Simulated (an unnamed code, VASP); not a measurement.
# Ga2Sb2CO in VASP and in the unnamed code

```
Sb Ga O C
1.0
     4.33438    0.00000    0.00000
    -2.16719    3.75368    0.00000
     0.00000    0.00000   23.31974
Sb Ga O C
2 2 1 1
Direct
  0.00000 0.00000 0.17153
  0.33333 0.66667 0.33016
  0.33333 0.66667 0.20947
  0.66667 0.33333 0.36320
  0.11111 0.44444 0.49614
  0.11111 0.44444 0.54545
```

Alike in both runs: task single point; functional PBE; dispersion D3(BJ); k mesh 6 × 6 × 1; occupations gaussian, width 0.1 eV; no spin polarisation.

|  | VASP | unnamed code |
| --- | --- | --- |
| version | VASP 6.6.1 | unnamed code |
| potentials or method | VASP PAW PBE potentials, release 64 (Sb_d_GW, Ga_d, O, C) | scalar-relativistic, plane waves, PAW |
| plane-wave cutoff (eV) | 520 | 420 |
| valence electrons in the cell | 66 | 66 |

VASP gave:

* gap on the k mesh at the Fermi level (eV): 0.02
* least direct gap on the mesh (eV): 0.16
* rms of the force components (eV/Å): 0.230

Estimate the unnamed code's values.

gap on the k mesh at the Fermi level (eV): 0.02; least direct gap on the mesh (eV): 0.16; rms of the force components (eV/Å): 0.499.

One of these differences is far larger than is usual between the two programs; its cause wasn't traced.

Spin-orbit coupling is off throughout. Noted on VASP's run: the standard files for N, O and F lose accuracy on very short bonds.

Time and hardware:

- unnamed code: 30 s of wall time on 1 thread of an Arm Neoverse V2, started by `dft run input.yaml --threads 1 --pin off --max-ram 3072MiB --backend cpu --events-out ev --progress --plain --runs-dir out`.

Each run was timed once on a host shared with other jobs, which can slow it. A time includes anything else that the run computed. The unnamed code was a development build.
